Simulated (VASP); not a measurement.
# NiO2 (Cmcm) in VASP: notebook

NiO2 is run at these levels: PBEsol; tasks: single point.

All numbers are computed with VASP 6.6.1; they aren't measurements. Logs are shortened: lines on timing, memory, paths and dates and some standing lists are left out, and cuts for length are marked.

**1. The cell of the first run**

Symmetry: Cmcm, No. 63, orthorhombic system. Conventional cell: a = 2.783 Å, b = 4.845 Å, c = 10.843 Å, α = 90.00°, β = 90.00°, γ = 90.00°. Ni (site symmetry 2/m) has 6 O at 1.86 to 1.87 Å within 2.5 Å. Within 2.5 Å of O (site symmetry m) lie 3 Ni at 1.86 to 1.87 Å and 3 O at 2.46 to 2.47 Å.

**2. Single point, PBEsol (strain +0.0050 x Voigt [0, 1, 0, 0, 0, 0])**

The input, INCAR:

```
SYSTEM = NiO2
PREC = Accurate
ENCUT = 700
EDIFF = 1E-6
ISMEAR = 0
SIGMA = 0.05
LREAL = .FALSE.
LASPH = .TRUE.
NELM = 120
ALGO = Normal
ISIF = 2
LWAVE = .FALSE.
LCHARG = .TRUE.
GGA = PS
LELF = .TRUE.
LVHAR = .TRUE.
NBANDS = 39
GGA_COMPAT = .FALSE.
```

The input, KPOINTS:

```
regular mesh
0
G
  12 12 4
  0 0 0
```

The input, POSCAR:

```
NiO2
1.0
    2.7833395248      0.0000000000      0.0000000000
   -1.3916697624      2.4224949495      0.0000000000
    0.0000000000      0.0000000000     10.8430490062
Ni O
2 4
Direct
    0.0000000000      0.0000000000      0.0000000000
    0.0000000000      0.0000000000      0.5000000000
    0.6666666667      0.3333333333      0.0860929541
    0.6666666667      0.3333333333      0.4139070459
    0.3333333333      0.6666666667      0.9139070459
    0.3333333333      0.6666666667      0.5860929541
```

Potentials or basis: VASP PAW PBE potentials, release 64 (Ni_sv_GW, O).

Command:

```console
$ cat potpaw_PBE.64/Ni_sv_GW/POTCAR potpaw_PBE.64/O/POTCAR > POTCAR
$ mpirun -np 1 vasp_std > vasp.out
```

OUTCAR:

```text
SYSTEM = NiO2
   PREC = Accurate
   ENCUT = 700
   EDIFF = 1E-6
   ISMEAR = 0
   LREAL = .FALSE.
   LASPH = .TRUE.
   NELM = 120
   ISIF = 2
   GGA = PS

 ion  position               nearest neighbor table
   1  0.000  0.000  0.000-   3 1.86   5 1.86   3 1.86   5 1.86   3 1.87   5 1.87
   2  0.000  0.000  0.500-   4 1.86   6 1.86   4 1.86   6 1.86   4 1.87   6 1.87
   3  0.667  0.333  0.086-   1 1.86   1 1.86   1 1.87
   4  0.667  0.333  0.414-   2 1.86   2 1.86   2 1.87
   5  0.333  0.667  0.914-   1 1.86   1 1.86   1 1.87
   6  0.333  0.667  0.586-   2 1.86   2 1.86   2 1.87

  LATTYP: Found a base centered orthorhombic cell.
 ALAT       =     2.7833395248
 B/A-ratio  =     1.7407110616
 C/A-ratio  =     3.8956975639

  Lattice vectors:

 A1 = (   1.3916697624,  -2.4224949495,   0.0000000000)
 A2 = (   1.3916697624,   2.4224949495,   0.0000000000)
 A3 = (   0.0000000000,   0.0000000000,  10.8430490062)

Analysis of symmetry for initial positions (statically):
=====================================================================
 Subroutine PRICEL returns:
 Original cell was already a primitive cell.

 Routine SETGRP: Setting up the symmetry group for a
 base centered orthorhombic supercell.

 Subroutine GETGRP returns: Found  8 space group operations
 (whereof  4 operations were pure point group operations)
 out of a pool of  8 trial point group operations.

The static configuration has the point symmetry C_2h.
 The point group associated with its full space group is D_2h.

Analysis of symmetry for dynamics (positions and initial velocities):
=====================================================================
 Subroutine PRICEL returns:
 Original cell was already a primitive cell.

 Routine SETGRP: Setting up the symmetry group for a
 base centered orthorhombic supercell.

 Subroutine GETGRP returns: Found  8 space group operations
 (whereof  4 operations were pure point group operations)
 out of a pool of  8 trial point group operations.

The dynamic configuration has the point symmetry C_2h.
 The point group associated with its full space group is D_2h.

 Subroutine INISYM returns: Found  8 space group operations
 (whereof  4 operations are pure point group operations),
 and found     1 'primitive' translations

----------------------------------------------------------------------------------------

                                     Primitive cell

  volume of cell :      73.1106

  direct lattice vectors                    reciprocal lattice vectors
     2.783339525  0.000000000  0.000000000     0.359280638  0.206398779  0.000000000
    -1.391669762  2.422494949  0.000000000     0.000000000  0.412797558  0.000000000
     0.000000000  0.000000000 10.843049006     0.000000000  0.000000000  0.092224982

  length of vectors
     2.783339525  2.793783547 10.843049006     0.414346513  0.412797558  0.092224982

  position of ions in fractional coordinates (direct lattice)
     0.000000000  0.000000000  0.000000000
     0.000000000  0.000000000  0.500000000
     0.666666667  0.333333333  0.086092954
     0.666666667  0.333333333  0.413907046
     0.333333333  0.666666667  0.913907046
     0.333333333  0.666666667  0.586092954

  ion indices of the primitive-cell ions
   primitive index   ion index
                 1           1
                 2           2
                 3           3
                 4           4
                 5           5
                 6           6

----------------------------------------------------------------------------------------

 KPOINTS: regular mesh

Automatic generation of k-mesh.
 Grid dimensions read from file:
 generate k-points for:   12   12    4

 Generating k-lattice:

  Cartesian coordinates                     Fractional coordinates (reciprocal lattice)
     0.029940053  0.017199898  0.000000000     0.083333333 -0.000000000  0.000000000
     0.000000000  0.034399797  0.000000000     0.000000000  0.083333333  0.000000000
     0.000000000  0.000000000  0.023056246     0.000000000  0.000000000  0.250000000

  Length of vectors
     0.034528876  0.034399797  0.023056246

  Shift w.r.t. Gamma in fractional coordinates (k-lattice)
     0.000000000  0.000000000  0.000000000

 Subroutine IBZKPT returns following result:
 ===========================================

 Found    129 irreducible k-points:

 Following reciprocal coordinates:
            Coordinates               Weight
  0.000000  0.000000  0.000000      1.000000
  0.083333  0.000000  0.000000      4.000000
  0.166667  0.000000  0.000000      4.000000
  0.250000  0.000000  0.000000      4.000000
  0.333333  0.000000  0.000000      4.000000
  0.416667  0.000000  0.000000      4.000000
[... 16 lines left out ...]
  0.333333  0.166667  0.000000      4.000000
  0.416667  0.166667  0.000000      4.000000
 [... further k-points ...]
   k-points           NKPTS =    129   k-points in BZ     NKDIM =    129   number of bands    NBANDS=     39
   number of dos      NEDOS =    301   number of ions     NIONS =      6
   total plane-waves  NPLWV =  55296
   dimension x,y,z NGX =    24 NGY =   24 NGZ =   96
   dimension x,y,z NGXF=    48 NGYF=   48 NGZF=  192
   ions per type =               2   4
   NGX,Y,Z   is equivalent  to a cutoff of  14.33, 14.28, 14.72 a.u.
   NGXF,Y,Z  is equivalent  to a cutoff of  28.67, 28.56, 29.44 a.u.
 SYSTEM =  NiO2
   PREC   = accura    normal or accurate (medium, high low for compatibility)
   ISTART =      0    job   : 0-new  1-cont  2-samecut
   ICHARG =      2    charge: 1-file 2-atom 10-const
   ISPIN  =      1    spin polarized calculation?
   LNONCOLLINEAR =      F non collinear calculations
   LSORBIT =      F    spin-orbit coupling
   LASPH  =      T    aspherical Exc in radial PAW
   ENCUT  =  700.0 eV  51.45 Ry    7.17 a.u.   6.00  6.03 23.39*2*pi/ulx,y,z
   NELM   =    120;   NELMIN=  2; NELMDL= -5     # of ELM steps
   EDIFF  = 0.1E-05   stopping-criterion for ELM
   LREAL  =      F    real-space projection
[... 7 lines left out ...]
   TEBEG  =    0.0;   TEEND  =   0.0 temperature during run
   PSTRESS=    0.0 pullay stress
   NELECT =      60.0000    total number of electrons
   NUPDOWN=      -1.0000    fix difference up-down
   EMIN   =  10.00;   EMAX   =-10.00  energy-range for DOS
   EFERMI =   0.00;   METHOD = LEGACY
   ISMEAR =     0;   SIGMA  =   0.05  broadening in eV -4-tet -1-fermi 0-gaus
   EFERMI_NEDOS =   21; number of points for ismear=-14 and -15
   IALGO  =     38    algorithm
   IMIX   =      4    mixing-type and parameters
     AMIX     =   0.40;   BMIX     =  1.00
     AMIX_MAG =   1.60;   BMIX_MAG =  1.00
  volume/ion in A,a.u.               =      12.19        82.23
  Fermi-wavevector in a.u.,A,eV,Ry     =   1.532728  2.896436 31.963556  2.349255
  Thomas-Fermi vector in A             =   2.639894
   LORBIT       =      0    0 simple, 1 ext, 2 COOP (PROOUT), +10 PAW based schemes
   GGA     = PS    functional components
   LHFCALC =     F    Hartree Fock is set to
   AEXX    =    0.0000 exact exchange contribution
   IVDW    =     0    specifies the selected vdW correction
   LEPSILON=     F    determine dielectric tensor
   LRPA    =     F    only Hartree local field effects (RPA)
 non-spin polarized calculation
 Gauss-broadening in eV      SIGMA  =   0.05
  energy-cutoff  :      700.00
  volume of cell :       73.11
 maximum number of plane-waves:      3119
   NGX = 13   NGY = 13   NGZ = 47

 number of electron      60.0000045 magnetization

 Free energy of the ion-electron system (eV)
  ---------------------------------------------------
  ext. energy  EPLUGINS =         0.00000000
  ---------------------------------------------------
  free energy    TOTEN  =       -39.56726075 eV

  energy without entropy =      -39.56726075  energy(sigma->0) =      -39.56726075

 E-fermi :   0.9279     XC(G=0):  -9.9299

 val. band max:        0.6285787090   @ k =  -0.1667   0.0833   0.0000
 cond. band min:       1.7556464224   @ k =   0.0000   0.2500   0.0000
 fundamental gap:      1.1270677134
 Fermi energy:         0.9278988852

 k-point     1 :       0.0000    0.0000    0.0000
  band No.  band energies     occupation
      1    -103.2423      2.00000
      2    -103.2419      2.00000
      3     -63.8228      2.00000
      4     -63.8227      2.00000
      5     -63.8222      2.00000
      6     -63.8220      2.00000
[... 31 lines left out ...]
     38      11.5666      0.00000
     39      12.7448      0.00000

 k-point     2 :       0.0833    0.0000    0.0000
  band No.  band energies     occupation
      1    -103.2418      2.00000
      2    -103.2418      2.00000
      3     -63.8260      2.00000
      4     -63.8260      2.00000
      5     -63.8235      2.00000
      6     -63.8235      2.00000
[... 31 lines left out ...]
     38      11.8995      0.00000
     39      13.0883      0.00000

 k-point     3 :       0.1667    0.0000    0.0000
  band No.  band energies     occupation
      1    -103.2410      2.00000
      2    -103.2410      2.00000
      3     -63.8361      2.00000
      4     -63.8360      2.00000
      5     -63.8260      2.00000
      6     -63.8260      2.00000
[... 31 lines left out ...]
     38      12.7240      0.00000
     39      13.6531      0.00000

 k-point     4 :       0.2500    0.0000    0.0000
  band No.  band energies     occupation
      1    -103.2398      2.00000
      2    -103.2398      2.00000
      3     -63.8497      2.00000
      4     -63.8497      2.00000
      5     -63.8293      2.00000
      6     -63.8293      2.00000
[... 31 lines left out ...]
     38      13.6443      0.00000
     39      14.0593      0.00000
[... 754 lines left out ...]
     38      14.7053      0.00000
     39      15.0242      0.00000

 k-point    23 :       0.3333    0.1667    0.0000
  band No.  band energies     occupation
      1    -103.2375      2.00000
      2    -103.2374      2.00000
      3     -63.8698      2.00000
      4     -63.8697      2.00000
      5     -63.8429      2.00000
      6     -63.8429      2.00000
[... 31 lines left out ...]
     38      14.4586      0.00000
     39      15.0954      0.00000

 k-point    24 :       0.4167    0.1667    0.0000
  band No.  band energies     occupation
      1    -103.2372      2.00000
      2    -103.2371      2.00000
      3     -63.8724      2.00000
      4     -63.8724      2.00000
      5     -63.8443      2.00000
      6     -63.8443      2.00000
[... 31 lines left out ...]
     38      14.2667      0.00000
     39      14.6105      0.00000

 [... further k-points ...]
[... 5 lines left out ...]
  --------------------------------------------------------------------------------------
  -------------------------------------------------------------------------------------
  Total       -0.1691512     -0.7235444     -0.3743161      0.0000000      0.0000000      0.0000000
  in kB       -3.7068520    -15.8560591     -8.2029234      0.0000000      0.0000000      0.0000000
  external PRESSURE =      -9.2552782 kB  Pullay stress =       0.0000000 kB

 VOLUME and BASIS-vectors are now :
 -----------------------------------------------------------------------------
  energy-cutoff  :      700.00
  volume of cell :       73.11
      direct lattice vectors                 reciprocal lattice vectors
     2.783339525  0.000000000  0.000000000     0.359280638  0.206398779  0.000000000
    -1.391669762  2.422494949  0.000000000     0.000000000  0.412797558  0.000000000
     0.000000000  0.000000000 10.843049006     0.000000000  0.000000000  0.092224982

 POSITION                                       TOTAL-FORCE (eV/Angst)
 -----------------------------------------------------------------------------------
      0.00000      0.00000      0.00000         0.000000      0.000000      0.000000
      0.00000      0.00000      5.42152         0.000000      0.000000      0.000000
      1.39167      0.80750      0.93351        -0.000000      0.025158     -0.020815
      1.39167      0.80750      4.48801        -0.000000      0.025158      0.020815
     -0.00000      1.61500      9.90954         0.000000     -0.025158      0.020815
     -0.00000      1.61500      6.35503         0.000000     -0.025158     -0.020815
 -----------------------------------------------------------------------------------
    total drift:                               -0.000000      0.000000      0.000000

  FREE ENERGIE OF THE ION-ELECTRON SYSTEM (eV)
  ---------------------------------------------------
  free  energy   TOTEN  =       -39.5672607510 eV

  energy  without entropy=      -39.5672607510  energy(sigma->0) =      -39.56726075
```

Wall time 7.4 min (1 thread of AMD EPYC 9R45 (Zen 5), shared host); peak memory 0.58 GiB.

Results:

* Free energy: -39.5673 eV
* Pressure: -0.9 GPa
* Largest force: 0.033 eV/Å
* Band gap on the k mesh: 1.13 eV (least direct gap 1.37 eV)

Forces in eV/Å, atoms in the order of the input:
```
Ni   0.000  0.000  0.000
Ni   0.000  0.000  0.000
O    0.000  0.025 -0.021
O    0.000  0.025  0.021
O    0.000 -0.025  0.021
O    0.000 -0.025 -0.021
```

Stress tensor (GPa, compression positive):
```
-0.37  0.00  0.00
 0.00 -1.59  0.00
 0.00  0.00 -0.82
```

Caveat: the cell differs from its parent crystal (strain +0.0050 x Voigt [0, 1, 0, 0, 0, 0]); the PAW data sets were made with another functional, which shifts forces and pressure a little; the run has no spin polarisation.

**3. Single point, PBEsol (strain -0.0150 x Voigt [0, 1, 0, 0, 0, 0])**

The input, INCAR:

```
  ALGO = Normal
  EDIFF = 1E-6
  ENCUT = 700
  GGA = PS
  GGA_COMPAT = False
  ISIF = 2
  ISMEAR = 0
  LASPH = True
  LCHARG = False
  LREAL = False
  LWAVE = False
  NBANDS = 39
  NELM = 120
  PREC = Accurate
  SIGMA = 0.05
```

The input, KPOINTS:

```
k-points
0
Gamma
  12 12 4
```

Changes to POSCAR since step 2:

```diff
@@ -3,3 +3,3 @@
     2.7833395248      0.0000000000      0.0000000000
-   -1.3916697624      2.4224949495      0.0000000000
+   -1.3916697624      2.3742860948      0.0000000000
     0.0000000000      0.0000000000     10.8430490062
```

Potentials or basis: VASP PAW PBE potentials, release 64 (Ni_sv_GW, O).

Command:

```console
$ cat potpaw_PBE.64/Ni_sv_GW/POTCAR potpaw_PBE.64/O/POTCAR > POTCAR
$ mpirun -np 1 vasp_std > vasp.out
```

It took 15 min on 1 thread of Intel Xeon 6975P-C (Granite Rapids), shared host; peak memory 0.6 GiB.

It converged, with:

```yaml
Free_energy: -39.5409 eV
Pressure: 3.1 GPa
Largest_force: 0.259 eV/Å
Band_gap_on_the_k_mesh: 1.17 eV (least direct gap 1.42 eV)
```

Forces on the atoms (eV/Å):
```
Ni   0.000  0.000  0.000
Ni   0.000  0.000  0.000
O    0.000 -0.094  0.241
O    0.000 -0.094 -0.241
O    0.000  0.094 -0.241
O    0.000  0.094  0.241
```

Stress tensor (GPa, compression positive):
```
2.10 0.00 0.00
0.00 6.06 0.00
0.00 0.00 1.27
```

Levels at points of the mesh, in eV from the valence-band top:
| k point | band 27 | band 28 | band 29 | band 30 | band 31 | band 32 | band 33 | band 34 |
| --- | --- | --- | --- | --- | --- | --- | --- | --- |
| (0.00, 0.00, 0.00) | -1.05 | -1.04 | -0.22 | -0.08 | 2.41 | 2.42 | 2.46 | 2.47 |
| (0.50, 0.00, 0.00) | -1.64 | -1.63 | -1.02 | -0.99 | 1.69 | 1.81 | 2.33 | 2.34 |
| (0.00, 0.50, 0.00) | -1.66 | -1.65 | -0.97 | -0.94 | 1.76 | 1.87 | 2.28 | 2.29 |
| (0.00, 0.00, 0.50) | -1.05 | -1.05 | -0.14 | -0.14 | 2.41 | 2.41 | 2.46 | 2.46 |
| (0.50, 0.00, 0.50) | -1.63 | -1.63 | -1.01 | -1.01 | 1.75 | 1.75 | 2.34 | 2.34 |
| (0.00, 0.50, 0.50) | -1.65 | -1.65 | -0.95 | -0.95 | 1.81 | 1.81 | 2.29 | 2.29 |

Caveat: the cell differs from its parent crystal (strain -0.0150 x Voigt [0, 1, 0, 0, 0, 0]); the cell stands under pressure; the PAW data sets were made with another functional, which shifts forces and pressure a little; the run has no spin polarisation. A k mesh can miss the band edges.
